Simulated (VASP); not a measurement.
# PtS2 (Fm-3m) in VASP: single point with LDA

Aim: the single point of PtS2 with LDA.

Program: VASP 6.6.1. These are calculated values, not measurements. Logs are shortened: lines on timing, memory, paths and dates and some standing lists are left out, and cuts for length are marked.

## Step 1: The cell of the first run

Symmetry: Fm-3m, No. 225, cubic system. Conventional cell: a = 5.952 Å, b = 5.952 Å, c = 5.952 Å, α = 90.00°, β = 90.00°, γ = 90.00°. Within 3.4 Å of Pt (site symmetry m-3m) lie 8 S at 2.58 Å. S (site symmetry -43m) has 4 Pt at 2.58 Å and 6 S at 2.98 Å within 3.4 Å.

## Step 2: Single point, LDA

Contents of INCAR:

```
SYSTEM = PtS2
  PREC = Accurate
  ENCUT = 570
  EDIFF = 1E-6
  ISMEAR = -1
  SIGMA = 0.02
  LREAL = .False.
  LASPH = .True.
  NELM = 120
  ALGO = Normal
  ISIF = 2
  LWAVE = .False.
  LCHARG = .True.
  LELF = .True.
  LVHAR = .True.
  NBANDS = 22
  GGA_COMPAT = .False.
```

Contents of KPOINTS:

```
regular mesh
0
Gamma
  6 6 6
  0 0 0
```

Contents of POSCAR:

```
PtS2
1.0
    0.0000000000      2.9757935506      2.9757935506
    2.9757935506      0.0000000000      2.9757935506
    2.9757935506      2.9757935506      0.0000000000
Pt S
1 2
Direct
    0.0000000000      0.0000000000      0.0000000000
    0.2500000000      0.2500000000      0.2500000000
    0.7500000000      0.7500000000      0.7500000000
```

Potentials or basis: VASP PAW LDA potentials, release 64 (Pt_sv_GW, S).

Command:

```
> cat potpaw_LDA.64/Pt_sv_GW/POTCAR potpaw_LDA.64/S/POTCAR > POTCAR
> mpirun -np 1 vasp_std > vasp.out
```

OUTCAR:

```text
SYSTEM = PtS2
   PREC = Accurate
   ENCUT = 570
   EDIFF = 1E-6
   ISMEAR = -1
   LREAL = .False.
   LASPH = .True.
   NELM = 120
   ISIF = 2

 ion  position               nearest neighbor table
   1  0.000  0.000  0.000-   3 2.58   3 2.58   3 2.58   2 2.58   3 2.58   2 2.58   2 2.58   2 2.58

   2  0.250  0.250  0.250-   1 2.58   1 2.58   1 2.58   1 2.58
   3  0.750  0.750  0.750-   1 2.58   1 2.58   1 2.58   1 2.58

  LATTYP: Found a face centered cubic cell.
 ALAT       =     5.9515871012

  Lattice vectors:

 A1 = (   0.0000000000,   2.9757935506,   2.9757935506)
 A2 = (   2.9757935506,   0.0000000000,   2.9757935506)
 A3 = (   2.9757935506,   2.9757935506,   0.0000000000)

Analysis of symmetry for initial positions (statically):
=====================================================================
 Subroutine PRICEL returns:
 Original cell was already a primitive cell.

 Routine SETGRP: Setting up the symmetry group for a
 face centered cubic supercell.

 Subroutine GETGRP returns: Found 48 space group operations
 (whereof 48 operations were pure point group operations)
 out of a pool of 48 trial point group operations.

The static configuration has the point symmetry O_h .

Analysis of symmetry for dynamics (positions and initial velocities):
=====================================================================
 Subroutine PRICEL returns:
 Original cell was already a primitive cell.

 Routine SETGRP: Setting up the symmetry group for a
 face centered cubic supercell.

 Subroutine GETGRP returns: Found 48 space group operations
 (whereof 48 operations were pure point group operations)
 out of a pool of 48 trial point group operations.

The dynamic configuration has the point symmetry O_h .

 Subroutine INISYM returns: Found 48 space group operations
 (whereof 48 operations are pure point group operations),
 and found     1 'primitive' translations

----------------------------------------------------------------------------------------

                                     Primitive cell

  volume of cell :      52.7034

[... 72 lines left out ...]
   PREC   = accura    normal or accurate (medium, high low for compatibility)
   ISTART =      0    job   : 0-new  1-cont  2-samecut
   ICHARG =      2    charge: 1-file 2-atom 10-const
   ISPIN  =      1    spin polarized calculation?
   LNONCOLLINEAR =      F non collinear calculations
   LSORBIT =      F    spin-orbit coupling
   LASPH  =      T    aspherical Exc in radial PAW
   ENCUT  =  570.0 eV  41.89 Ry    6.47 a.u.   8.19  8.19  8.19*2*pi/ulx,y,z
   NELM   =    120;   NELMIN=  2; NELMDL= -5     # of ELM steps
   EDIFF  = 0.1E-05   stopping-criterion for ELM
   LREAL  =      F    real-space projection
   EDIFFG = 0.1E-04   stopping-criterion for IOM
   NSW    =      0    number of steps for IOM
   IBRION =     -1    ionic relax: 0-MD 1-quasi-New 2-CG
   NFREE  =      0    steps in history (QN), initial steepest desc. (CG)
   ISIF   =      2    stress and relaxation
   ISYM   =      2    0-nonsym 1-usesym 2-fastsym
   POTIM  = 0.5000    time-step for ionic-motion
   TEBEG  =    0.0;   TEEND  =   0.0 temperature during run
   PSTRESS=    0.0 pullay stress
   NELECT =      30.0000    total number of electrons
   NUPDOWN=      -1.0000    fix difference up-down
   EMIN   =  10.00;   EMAX   =-10.00  energy-range for DOS
   EFERMI =   0.00;   METHOD = LEGACY
   ISMEAR =    -1;   SIGMA  =   0.02  broadening in eV -4-tet -1-fermi 0-gaus
   EFERMI_NEDOS =   21; number of points for ismear=-14 and -15
   IALGO  =     38    algorithm
   IMIX   =      4    mixing-type and parameters
     AMIX     =   0.40;   BMIX     =  1.00
     AMIX_MAG =   1.60;   BMIX_MAG =  1.00
  volume/ion in A,a.u.               =      17.57       118.55
  Fermi-wavevector in a.u.,A,eV,Ry     =   1.356758  2.563901 25.045506  1.840793
  Thomas-Fermi vector in A             =   2.483734
   LORBIT       =      0    0 simple, 1 ext, 2 COOP (PROOUT), +10 PAW based schemes
   GGA     = CA    functional components
   LHFCALC =     F    Hartree Fock is set to
   AEXX    =    0.0000 exact exchange contribution
   IVDW    =     0    specifies the selected vdW correction
   LEPSILON=     F    determine dielectric tensor
   LRPA    =     F    only Hartree local field effects (RPA)
 non-spin polarized calculation
  energy-cutoff  :      570.00
  volume of cell :       52.70
 maximum number of plane-waves:      1660
 NGX is ok and might be reduce to    36

 number of electron      29.9999998 magnetization

 Free energy of the ion-electron system (eV)
  ---------------------------------------------------
  ext. energy  EPLUGINS =         0.00000000
  ---------------------------------------------------
  free energy    TOTEN  =       -16.25416844 eV

  energy without entropy =      -16.25183906  energy(sigma->0) =      -16.25300375

 E-fermi :   7.7807     XC(G=0): -11.4746

 val. band max:        7.5839724662   @ k =  -0.3333   0.5000   0.1667
 cond. band min:       7.8161522316   @ k =  -0.3333   0.3333   0.1667
 fundamental gap:      0.2321797654
 Fermi energy:         7.7806595999

 k-point     1 :       0.0000    0.0000    0.0000
  band No.  band energies     occupation
      1     -91.6916      2.00000
      2     -46.0860      2.00000
      3     -46.0860      2.00000
      4     -46.0860      2.00000
      5      -8.3627      2.00000
      6      -3.8005      2.00000
[... 389 lines left out ...]
     21      16.5785      0.00000
     22      17.2241      0.00000

------------------------ aborting loop because EDIFF is reached ----------------------------------------

  FORCE on cell =-STRESS in cart. coord.  units (eV):
  Direction    XX          YY          ZZ          XY          YZ          ZX
  --------------------------------------------------------------------------------------
  -------------------------------------------------------------------------------------
  Total       -2.2622269     -2.2622269     -2.2622269      0.0000000      0.0000000      0.0000000
  in kB      -68.7714765    -68.7714765    -68.7714765      0.0000000      0.0000000      0.0000000
  external PRESSURE =     -68.7714765 kB  Pullay stress =       0.0000000 kB

 VOLUME and BASIS-vectors are now :
 -----------------------------------------------------------------------------
  energy-cutoff  :      570.00
  volume of cell :       52.70
      direct lattice vectors                 reciprocal lattice vectors
     0.000000000  2.975793551  2.975793551    -0.168022409  0.168022409  0.168022409
     2.975793551  0.000000000  2.975793551     0.168022409 -0.168022409  0.168022409
     2.975793551  2.975793551  0.000000000     0.168022409  0.168022409 -0.168022409

 POSITION                                       TOTAL-FORCE (eV/Angst)
 -----------------------------------------------------------------------------------
      0.00000      0.00000      0.00000         0.000000     -0.000000      0.000000
      1.48790      1.48790      1.48790        -0.000000     -0.000000      0.000000
      4.46369      4.46369      4.46369         0.000000      0.000000     -0.000000
 -----------------------------------------------------------------------------------
    total drift:                               -0.000000      0.000000      0.000000

  FREE ENERGIE OF THE ION-ELECTRON SYSTEM (eV)
  ---------------------------------------------------
  free  energy   TOTEN  =       -16.2541684422 eV

  energy  without entropy=      -16.2518390592  energy(sigma->0) =      -16.25300375
```

Wall time 24 s (1 thread of AMD EPYC 7R13 (Zen 3), shared host); peak memory 0.15 GiB.

Results:

- Free energy: -16.2542 eV
- Pressure: -6.9 GPa
- Band gap on the k mesh: zero (bands 15 and 16 overlap by 0.56 eV)

Caveat: the cell stands under tension; the structure was generated, so it needn't be the stable form of PtS2; spin-orbit coupling is left out, which moves the levels of the heavy elements.

The gap in the log of VASP goes by the Fermi energy; the results here count the filled bands.